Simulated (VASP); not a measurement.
# Ba16O (a cell with a defect) in VASP: single point with PBE

Aim: the single point of Ba16O (a cell with a defect) with PBE.

Everything below comes from runs of VASP 6.6.1. Logs are shortened: lines on timing, memory, paths and dates and some standing lists are left out, and cuts for length are marked.

### Step 1. The cell of the first run

The cell holds a defect, 17 atoms: a = 10.040 Å, b = 10.040 Å, c = 10.040 Å, α = 90.00°, β = 90.00°, γ = 90.00°.

### Step 2. Single point, PBE

INCAR

```
ALGO = Normal
EDIFF = 1E-6
ENCUT = 520
GGA = PE
ISIF = 2
ISMEAR = 0
LASPH = True
LCHARG = False
LREAL = Auto
LWAVE = False
NBANDS = 97
NELM = 80
PREC = Accurate
SIGMA = 0.1
```

KPOINTS

```
k-points
0
Gamma
  2 2 2
```

POSCAR

```
Ba16O
1.0
   10.0400000000      0.0000000000      0.0000000000
    0.0000000000     10.0400000000      0.0000000000
    0.0000000000      0.0000000000     10.0400000000
Ba O
16 1
Direct
   -0.0002220120     -0.0031878486     -0.0060271912
    0.4997548805     -0.0014028884     -0.0108264940
   -0.0002179283      0.5008768924      0.0014046813
   -0.0002519920      0.0038570717      0.5035692231
    0.2474718127      0.2479864542      0.2409022908
    0.4997540837      0.5131622510      0.0129233068
    0.4997766932      0.0157515936      0.5162349602
    0.7520646414      0.2479886454      0.2408758964
   -0.0002495020      0.4941229084      0.4958833665
    0.2439302789      0.7539710159      0.2534661355
    0.2768942231      0.2506982072      0.7502056773
    0.4997790837      0.4901973108      0.4984221116
    0.7556053785      0.7539677291      0.2534366534
    0.7226155378      0.2507034861      0.7502304781
    0.2466257968      0.7408821713      0.7481725100
    0.7529121514      0.7408802789      0.7481972112
    0.4997579681      0.1888492032      0.6886490040
```

Potentials or basis: VASP PAW PBE potentials, release 64 (Ba_sv, O).

On the command line:

```sh
> cat potpaw_PBE.64/Ba_sv/POTCAR potpaw_PBE.64/O/POTCAR > POTCAR
> mpirun -np 1 vasp_std > vasp.out
```

OUTCAR:

```text
EDIFF = 1E-6
   ENCUT = 520
   GGA = PE
   ISIF = 2
   ISMEAR = 0
   LASPH = True
   LREAL = Auto
   NELM = 80
   PREC = Accurate

 ion  position               nearest neighbor table
   1  1.000  0.997  0.994-   8 4.32   5 4.32  13 4.33  10 4.33  16 4.34  15 4.34  11 4.50  14 4.50

   2  0.500  0.999  0.989-  14 4.14  11 4.14  15 4.36  16 4.36   5 4.37   8 4.37  13 4.44  10 4.44

   3  1.000  0.501  0.001-  16 4.29  15 4.29   8 4.29   5 4.29  13 4.34  10 4.34  11 4.52  14 4.52
[... 21 lines left out ...]
  14  0.723  0.251  0.750-  17 2.40   7 4.01   2 4.14  12 4.14   6 4.35   4 4.47  11 4.48   1 4.50
                             9 4.50   3 4.52
  15  0.247  0.741  0.748-   3 4.29   9 4.32   6 4.33   1 4.34   2 4.36  12 4.37   4 4.38   7 4.42

  16  0.753  0.741  0.748-   3 4.29   9 4.32   6 4.33   1 4.34   2 4.36  12 4.37   4 4.38   7 4.42

  17  0.500  0.189  0.689-  11 2.40  14 2.40   7 2.45

  LATTYP: Found a simple cubic cell.
 ALAT       =    10.0400000000

  Lattice vectors:

 A1 = (  10.0400000000,   0.0000000000,   0.0000000000)
 A2 = (   0.0000000000,  10.0400000000,   0.0000000000)
 A3 = (   0.0000000000,   0.0000000000,  10.0400000000)

Analysis of symmetry for initial positions (statically):
=====================================================================
 Subroutine PRICEL returns:
 Original cell was already a primitive cell.

 Routine SETGRP: Setting up the symmetry group for a
 simple cubic supercell.

 Subroutine GETGRP returns: Found  1 space group operations
 (whereof  1 operations were pure point group operations)
 out of a pool of 48 trial point group operations.

The static configuration has the point symmetry C_1 .

Analysis of symmetry for dynamics (positions and initial velocities):
=====================================================================
 Subroutine PRICEL returns:
 Original cell was already a primitive cell.

 Routine SETGRP: Setting up the symmetry group for a
 simple cubic supercell.

 Subroutine GETGRP returns: Found  1 space group operations
 (whereof  1 operations were pure point group operations)
 out of a pool of 48 trial point group operations.

The dynamic configuration has the point symmetry C_1 .

 Subroutine INISYM returns: Found  1 space group operations
 (whereof  1 operations are pure point group operations),
 and found     1 'primitive' translations

[... 112 lines left out ...]
   NFREE  =      0    steps in history (QN), initial steepest desc. (CG)
   ISIF   =      2    stress and relaxation
   ISYM   =      2    0-nonsym 1-usesym 2-fastsym
   POTIM  = 0.5000    time-step for ionic-motion
   TEBEG  =    0.0;   TEEND  =   0.0 temperature during run
   PSTRESS=    0.0 pullay stress
   NELECT =     166.0000    total number of electrons
   NUPDOWN=      -1.0000    fix difference up-down
   EMIN   =  10.00;   EMAX   =-10.00  energy-range for DOS
   EFERMI =   0.00;   METHOD = LEGACY
   ISMEAR =     0;   SIGMA  =   0.10  broadening in eV -4-tet -1-fermi 0-gaus
   EFERMI_NEDOS =   21; number of points for ismear=-14 and -15
   IALGO  =     38    algorithm
   IMIX   =      4    mixing-type and parameters
     AMIX     =   0.40;   BMIX     =  1.00
     AMIX_MAG =   1.60;   BMIX_MAG =  1.00
  volume/ion in A,a.u.               =      59.53       401.74
  Fermi-wavevector in a.u.,A,eV,Ry     =   0.896143  1.693464 10.926453  0.803072
  Thomas-Fermi vector in A             =   2.018564
   LORBIT       =      0    0 simple, 1 ext, 2 COOP (PROOUT), +10 PAW based schemes
   GGA     = PE    functional components
   LHFCALC =     F    Hartree Fock is set to
   AEXX    =    0.0000 exact exchange contribution
   IVDW    =     0    specifies the selected vdW correction
   LEPSILON=     F    determine dielectric tensor
   LRPA    =     F    only Hartree local field effects (RPA)
 non-spin polarized calculation
 Gauss-broadening in eV      SIGMA  =   0.10
  energy-cutoff  :      520.00
  volume of cell :     1012.05
 maximum number of plane-waves:     27278
 NGX is ok and might be reduce to    80

 number of electron     165.9999999 magnetization

 Free energy of the ion-electron system (eV)
  ---------------------------------------------------
  ext. energy  EPLUGINS =         0.00000000
  ---------------------------------------------------
  free energy    TOTEN  =       -39.98313987 eV

  energy without entropy =      -39.93098435  energy(sigma->0) =      -39.95706211

 E-fermi :   1.7012     XC(G=0):  -7.4199

 val. band max:        1.6727017566   @ k =   0.0000   0.5000   0.0000
 cond. band min:       1.7065142237   @ k =   0.5000   0.0000   0.0000
 fundamental gap:      0.0338124670
 Fermi energy:         1.7011851689

 k-point     1 :       0.0000    0.0000    0.0000
  band No.  band energies     occupation
      1     -27.3162      2.00000
      2     -27.3131      2.00000
      3     -27.2470      2.00000
      4     -27.2358      2.00000
      5     -27.2247      2.00000
      6     -27.2223      2.00000
[... 773 lines left out ...]
     94       2.2162      0.00000
     95       2.2293      0.00000
 [bands above 95 left out]

------------------------ aborting loop because EDIFF is reached ----------------------------------------

  FORCE on cell =-STRESS in cart. coord.  units (eV):
  Direction    XX          YY          ZZ          XY          YZ          ZX
  --------------------------------------------------------------------------------------
  -------------------------------------------------------------------------------------
  Total        2.4421646      1.8283763      1.8253544     -0.0006624      0.6025692     -0.0007054
  in kB        3.8662005      2.8945098      2.8897259     -0.0010487      0.9539297     -0.0011168
  external PRESSURE =       3.2168121 kB  Pullay stress =       0.0000000 kB

 VOLUME and BASIS-vectors are now :
 -----------------------------------------------------------------------------
  energy-cutoff  :      520.00
  volume of cell :     1012.05
      direct lattice vectors                 reciprocal lattice vectors
    10.040000000  0.000000000  0.000000000     0.099601594  0.000000000  0.000000000
     0.000000000 10.040000000  0.000000000     0.000000000  0.099601594  0.000000000
     0.000000000  0.000000000 10.040000000     0.000000000  0.000000000  0.099601594

 POSITION                                       TOTAL-FORCE (eV/Angst)
 -----------------------------------------------------------------------------------
     10.03777     10.00799      9.97949         0.000433     -0.013898     -0.005979
      5.01754     10.02592      9.93130        -0.000402      0.002437     -0.022133
     10.03781      5.02880      0.01410         0.000012      0.007584      0.006111
     10.03747      0.03872      5.05583         0.000365      0.000847      0.001434
      2.48462      2.48978      2.41866         0.004343     -0.004033     -0.006893
      5.01753      5.15215      0.12975         0.000208      0.002552      0.000760
[... 9 lines left out ...]
      7.55924      7.43844      7.51190        -0.007837     -0.006569     -0.005728
      5.01757      1.89605      6.91404        -0.000060      0.031294      0.036752
 -----------------------------------------------------------------------------------
    total drift:                                0.000568     -0.000251     -0.001762

  FREE ENERGIE OF THE ION-ELECTRON SYSTEM (eV)
  ---------------------------------------------------
  free  energy   TOTEN  =       -39.9831398692 eV

  energy  without entropy=      -39.9309843542  energy(sigma->0) =      -39.95706211
```

Wall time 18 min (1 thread of Intel Xeon Platinum 8559C (Emerald Rapids), shared host); peak memory 1.2 GiB.

What came out:

* Free energy: -39.9831 eV
* Pressure: 0.3 GPa
* Largest force: 0.353 eV/Å
* Band gap on the k mesh: zero (bands 83 and 84 overlap by 0.45 eV)

Forces in eV/Å, atoms in the order of the input:
```
Ba   0.000 -0.014 -0.006
Ba   0.000  0.002 -0.022
Ba   0.000  0.008  0.006
Ba   0.000  0.001  0.001
Ba   0.004 -0.004 -0.007
Ba   0.000  0.003  0.001
Ba   0.000 -0.185 -0.188
Ba  -0.004 -0.004 -0.006
Ba   0.000 -0.007 -0.011
Ba   0.020  0.006  0.006
Ba  -0.325  0.096  0.097
Ba   0.000 -0.023  0.002
Ba  -0.020  0.006  0.006
Ba   0.324  0.097  0.097
Ba   0.007 -0.006 -0.006
Ba  -0.008 -0.007 -0.006
O    0.000  0.031  0.037
```

Stress tensor (GPa, compression positive):
```
0.39 0.00 0.00
0.00 0.29 0.10
0.00 0.10 0.29
```

Caveat: spin-orbit coupling is left out, which moves the levels of the heavy elements.

The gap in the log of VASP goes by the Fermi energy; the results here count the filled bands.